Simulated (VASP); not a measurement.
# GaN in VASP: further runs

The runs below take GaN through single point, with HF, PBE.

All numbers are computed with VASP 6.6.1; they aren't measurements. Logs are shortened: lines on timing, memory, paths and dates and some standing lists are left out, and cuts for length are marked.

## (1) The cell of the first run

The structure is hexagonal, space group P-6m2 (No. 187). Conventional cell: a = 2.917 Å, b = 2.917 Å, c = 2.634 Å, α = 90.00°, β = 90.00°, γ = 120.00°. Within 2.8 Å of Ga (site symmetry -6m2) lie 6 N at 2.14 Å and 2 Ga at 2.63 Å. Within 2.8 Å of N (site symmetry -6m2) lie 6 Ga at 2.14 Å and 2 N at 2.63 Å.

## (2) Single point, HF

Contents of POSCAR:

```
GaN
1.0
    2.9170288682      0.0000000000      0.0000000000
   -1.4585144341      2.5262211035      0.0000000000
    0.0000000000      0.0000000000      2.6340254579
Ga N
1 1
Direct
    0.6666666667      0.3333333333      0.5000000000
    0.0000000000      0.0000000000      0.0000000000
```

Contents of INCAR.step1:

```
ALGO = Normal ; EDIFF = 1E-5
ENCUT = 520 ; GGA = PE
ISIF = 2 ; ISMEAR = -1
LASPH = True ; LCHARG = False
LREAL = False ; LWAVE = True
NBANDS = 16 ; NELM = 60
PREC = Accurate ; SIGMA = 0.05
```

Contents of INCAR.step2:

```
AEXX = 1.0 ; AGGAC = 0.0
ALDAC = 0.0 ; ALGO = Normal
EDIFF = 1E-6 ; ENCUT = 520
GGA = PE ; ISIF = 2
ISMEAR = -1 ; ISTART = 1
LASPH = True ; LCHARG = False
LHFCALC = True ; LREAL = False
LWAVE = False ; NBANDS = 16
NELM = 60 ; PREC = Accurate
PRECFOCK = Normal ; SIGMA = 0.05
```

Contents of KPOINTS:

```
k-points
0
Gamma
  5 5 5
```

Potentials or basis: VASP PAW PBE potentials, release 64 (Ga_d, N).

Started as:

```
$ cat potpaw_PBE.64/Ga_d/POTCAR potpaw_PBE.64/N/POTCAR > POTCAR
$ cp INCAR.step1 INCAR
$ mpirun -np 1 vasp_std > vasp.out
$ cp INCAR.step2 INCAR
$ mpirun -np 1 vasp_std > vasp.out
```

OUTCAR:

```text
AEXX = 1.0
   EDIFF = 1E-6
   ENCUT = 520
   GGA = PE
   ISIF = 2
   ISMEAR = -1
   ISTART = 1
   LASPH = True
   LHFCALC = True
   LREAL = False
   NELM = 60
   PREC = Accurate
   PRECFOCK = Normal

 ion  position               nearest neighbor table
   1  0.667  0.333  0.500-   2 2.14   2 2.14   2 2.14   2 2.14   2 2.14   2 2.14
   2  0.000  0.000  0.000-   1 2.14   1 2.14   1 2.14   1 2.14   1 2.14   1 2.14

  LATTYP: Found a hexagonal cell.
 ALAT       =     2.9170288682
 C/A-ratio  =     0.9029823073

  Lattice vectors:

 A1 = (   2.9170288682,   0.0000000000,   0.0000000000)
 A2 = (  -1.4585144341,   2.5262211035,   0.0000000000)
 A3 = (   0.0000000000,   0.0000000000,   2.6340254579)

Analysis of symmetry for initial positions (statically):
=====================================================================
 Subroutine PRICEL returns:
 Original cell was already a primitive cell.

 Routine SETGRP: Setting up the symmetry group for a
 hexagonal supercell.

 Subroutine GETGRP returns: Found 12 space group operations
 (whereof 12 operations were pure point group operations)
 out of a pool of 24 trial point group operations.

The static configuration has the point symmetry D_3h.

Analysis of symmetry for dynamics (positions and initial velocities):
=====================================================================
 Subroutine PRICEL returns:
 Original cell was already a primitive cell.

 Routine SETGRP: Setting up the symmetry group for a
 hexagonal supercell.

 Subroutine GETGRP returns: Found 12 space group operations
 (whereof 12 operations were pure point group operations)
 out of a pool of 24 trial point group operations.

The dynamic configuration has the point symmetry D_3h.

 Subroutine INISYM returns: Found 12 space group operations
 (whereof 12 operations are pure point group operations),
 and found     1 'primitive' translations

----------------------------------------------------------------------------------------

                                     Primitive cell

  volume of cell :      19.4103

  direct lattice vectors                    reciprocal lattice vectors
     2.917028868  0.000000000  0.000000000     0.342814571  0.197924085  0.000000000
    -1.458514434  2.526221104  0.000000000     0.000000000  0.395848170  0.000000000
     0.000000000  0.000000000  2.634025458     0.000000000  0.000000000  0.379647052
[... 80 lines left out ...]
   ISIF   =      2    stress and relaxation
   ISYM   =      3    0-nonsym 1-usesym 2-fastsym
   POTIM  = 0.5000    time-step for ionic-motion
   TEBEG  =    0.0;   TEEND  =   0.0 temperature during run
   PSTRESS=    0.0 pullay stress
   NELECT =      18.0000    total number of electrons
   NUPDOWN=      -1.0000    fix difference up-down
   EMIN   =  10.00;   EMAX   =-10.00  energy-range for DOS
   EFERMI =   0.00;   METHOD = LEGACY
   ISMEAR =    -1;   SIGMA  =   0.05  broadening in eV -4-tet -1-fermi 0-gaus
   EFERMI_NEDOS =   21; number of points for ismear=-14 and -15
   IALGO  =     38    algorithm
   IMIX   =      1    mixing-type and parameters
     AMIX     =   0.40;   BMIX     =  1.00
     AMIX_MAG =   1.60;   BMIX_MAG =  1.00
  volume/ion in A,a.u.               =       9.71        65.49
  Fermi-wavevector in a.u.,A,eV,Ry     =   1.596449  3.016851 34.676470  2.548649
  Thomas-Fermi vector in A             =   2.694210
   LORBIT       =      0    0 simple, 1 ext, 2 COOP (PROOUT), +10 PAW based schemes
   GGA     = PE    functional components
   LHFCALC =     T    Hartree Fock is set to
   PRECFOCK=normal    Normal, Fast or Accurate (Low or Medium for compatibility)
   ENCUT4O =  -1.0   cutoff for four orbital integrals eV
   NKREDX  =     1    reduce k-point grid by
   NKREDY  =     1    reduce k-point grid by
   NKREDZ  =     1    reduce k-point grid by
   AEXX    =    1.0000 exact exchange contribution
   HFSCREEN=    0.0000 screening length (either q_TF or 0.3 A-1)
   HFSCREENC=   0.0000 screening length for correlation (either q_TF or 0.3 A-1)
   ENCUTFOCK=  -1.0 apply spherical cutoff to Coloumb kernel
   IVDW    =     0    specifies the selected vdW correction
   LEPSILON=     F    determine dielectric tensor
   LRPA    =     F    only Hartree local field effects (RPA)
 non-spin polarized calculation
  energy-cutoff  :      520.00
  volume of cell :       19.41
 maximum number of plane-waves:       549
 NGX is ok and might be reduce to    24
  NGX = 18; NGY = 18; NGZ = 16

 number of electron      17.9999993 magnetization

 Free energy of the ion-electron system (eV)
  ---------------------------------------------------
  ext. energy  EPLUGINS =         0.00000000
  ---------------------------------------------------
  free energy    TOTEN  =       -21.37307832 eV

  energy without entropy =      -21.37307832  energy(sigma->0) =      -21.37307832

 E-fermi :   6.6961     XC(G=0):   0.0000

 val. band max:        5.5816053714   @ k =   0.4000   0.2000   0.0000
 cond. band min:      13.8440572020   @ k =   0.4000   0.2000   0.4000
 fundamental gap:      8.2624518306
 Fermi energy:         6.6960745749

 k-point     1 :       0.0000    0.0000    0.0000
  band No.  band energies     occupation
      1     -19.4821      2.00000
      2     -19.3267      2.00000
      3     -19.3267      2.00000
      4     -19.1191      2.00000
      5     -19.1191      2.00000
      6     -18.8697      2.00000
[... 262 lines left out ...]
      3     -19.3116      2.00000
      4     -19.1054      2.00000
      5     -18.8517      2.00000
      6     -12.4116      2.00000
[... 8 lines left out ...]
     15      38.4488      0.00000
     16      38.9415      0.00000

------------------------ aborting loop because EDIFF is reached ----------------------------------------

  FORCE on cell =-STRESS in cart. coord.  units (eV):
  Direction    XX          YY          ZZ          XY          YZ          ZX
  --------------------------------------------------------------------------------------
  -------------------------------------------------------------------------------------
  Total        0.1463862      0.1463862      0.2087558      0.0000000      0.0000000      0.0000000
  in kB       12.0831114     12.0831114     17.2312602      0.0000000      0.0000000      0.0000000
  external PRESSURE =      13.7991610 kB  Pullay stress =       0.0000000 kB

 VOLUME and BASIS-vectors are now :
 -----------------------------------------------------------------------------
  energy-cutoff  :      520.00
  volume of cell :       19.41
      direct lattice vectors                 reciprocal lattice vectors
     2.917028868  0.000000000  0.000000000     0.342814571  0.197924085  0.000000000
    -1.458514434  2.526221104  0.000000000     0.000000000  0.395848170  0.000000000
     0.000000000  0.000000000  2.634025458     0.000000000  0.000000000  0.379647052

 POSITION                                       TOTAL-FORCE (eV/Angst)
 -----------------------------------------------------------------------------------
      1.45851      0.84207      1.31701         0.000000     -0.000000      0.000000
      0.00000      0.00000      0.00000        -0.000000      0.000000      0.000000
 -----------------------------------------------------------------------------------
    total drift:                               -0.000009      0.000001     -0.000000

  FREE ENERGIE OF THE ION-ELECTRON SYSTEM (eV)
  ---------------------------------------------------
  free  energy   TOTEN  =       -21.3730783249 eV

  energy  without entropy=      -21.3730783248  energy(sigma->0) =      -21.37307832
```

OSZICAR.step1:

```text
N       E                     dE             d eps       ncg     rms          rms(c)
DAV:   1     0.785849166276E+02    0.78585E+02   -0.87166E+03   520   0.218E+03
DAV:   2    -0.729267434045E+01   -0.85878E+02   -0.79100E+02   544   0.334E+02
DAV:   3    -0.121976472283E+02   -0.49050E+01   -0.48898E+01   584   0.655E+01
DAV:   4    -0.122400379344E+02   -0.42391E-01   -0.42388E-01   576   0.646E+00
DAV:   5    -0.122404737162E+02   -0.43578E-03   -0.43578E-03   608   0.611E-01    0.762E+00
DAV:   6    -0.101796948997E+02    0.20608E+01   -0.41164E+00   712   0.430E+01    0.247E+00
DAV:   7    -0.101641923563E+02    0.15503E-01   -0.25053E-01   496   0.586E+00    0.157E+00
DAV:   8    -0.101450551093E+02    0.19137E-01   -0.44910E-02   600   0.219E+00    0.545E-01
DAV:   9    -0.101437303608E+02    0.13247E-02   -0.45748E-03   608   0.141E+00    0.166E-01
DAV:  10    -0.101438944136E+02   -0.16405E-03   -0.12324E-03   656   0.591E-01    0.101E-01
DAV:  11    -0.101436716743E+02    0.22274E-03   -0.22528E-04   680   0.332E-01    0.294E-02
DAV:  12    -0.101436619969E+02    0.96773E-05   -0.50747E-05   528   0.602E-02
   1 F= -.10143662E+02 E0= -.10139882E+02  d E =-.755936E-02
```

It took 16 min on 1 thread of Intel Xeon 6975P-C, shared host; peak memory 0.14 GiB.

What came out:

```yaml
Free_energy: -21.3731 eV
Pressure: 1.4 GPa
Band_gap_on_the_k_mesh: 8.26 eV, indirect (least direct gap 9.94 eV)
```

Stress tensor (GPa, compression positive):
```
1.21 0.00 0.00
0.00 1.21 0.00
0.00 0.00 1.72
```

Levels at points of the mesh, in eV from the valence-band top:
```tsv
k point	band 6	band 7	band 8	band 9	band 10	band 11	band 12	band 13
(0.00, 0.00, 0.00)	-24.45	-2.13	-1.61	-1.61	8.35	19.16	19.16	19.56
```

Caveat: the k points lie up to 0.50 Å⁻¹ apart; the PAW data sets were made with another functional, which shifts forces and pressure a little.

## (3) Single point, PBE (atoms moved at random)

Contents of INCAR:

```
SYSTEM = GaN
PREC = Accurate ; ENCUT = 520
EDIFF = 1E-7 ; ISMEAR = -1
SIGMA = 0.05 ; LREAL = .FALSE.
LASPH = .TRUE. ; NELM = 80
ALGO = Normal ; ISIF = 2
LWAVE = .FALSE. ; LCHARG = .FALSE.
GGA = PE ; NBANDS = 16
```

Contents of KPOINTS:

```
regular mesh
0
G
  10 10 10
  0 0 0
```

Contents of POSCAR:

```
GaN
1.0
    2.9806400000      0.0000000000      0.0000000000
   -1.4903200000      2.5813100000      0.0000000000
    0.0000000000      0.0000000000      2.6833700000
Ga N
1 1
Direct
    0.6529460000      0.3241240000      0.4761810000
   -0.0209060000     -0.0123390000      0.0056850000
```

Potentials or basis: VASP PAW PBE potentials, release 64 (Ga_d, N).

Started as:

```
$ cat potpaw_PBE.64/Ga_d/POTCAR potpaw_PBE.64/N/POTCAR > POTCAR
$ mpirun -np 1 vasp_std > vasp.out
```

It took 3.7 min on 1 thread of AMD EPYC 7R43 (Zen 3), shared host; peak memory 0.23 GiB.

Results (log left out):

```yaml
Free_energy: -10.2774 eV
Pressure: 1.3 GPa
Largest_force: 0.095 eV/Å
Band_gap_on_the_k_mesh: zero (band 9 reaches 7.76 eV, above the bottom of band 10 at 6.73 eV)
```

Forces in eV/Å, atoms in the order of the input:
```
Ga  -0.061 -0.029 -0.067
N    0.061  0.029  0.067
```

Stress tensor (GPa, compression positive):
```
 1.36  0.24 -0.28
 0.24  1.12 -0.13
-0.28 -0.13  1.37
```

Levels at points of the mesh, in eV from the Fermi level:
```
           k point  band 7  band 8  band 9  band 10  band 11  band 12
(0.00, 0.00, 0.00)   -1.22   -1.02   -0.93    -0.27     9.53     9.69
(0.50, 0.00, 0.00)   -8.57   -2.83    0.09     2.42     7.10    11.36
(0.00, 0.50, 0.00)   -8.63   -2.80    0.12     2.46     7.13    11.34
(0.50, 0.50, 0.00)   -8.63   -2.79    0.12     2.46     7.13    11.34
(0.00, 0.00, 0.50)   -9.25   -0.07   -0.05     5.32     5.82    12.44
(0.50, 0.00, 0.50)   -6.06   -5.32   -1.16    -0.71     7.20     7.85
(0.00, 0.50, 0.50)   -6.06   -5.40   -1.18    -0.69     7.31     7.81
(0.50, 0.50, 0.50)   -6.06   -5.41   -1.18    -0.69     7.32     7.82
```

Caveat: the cell differs from its parent crystal (atoms moved at random).
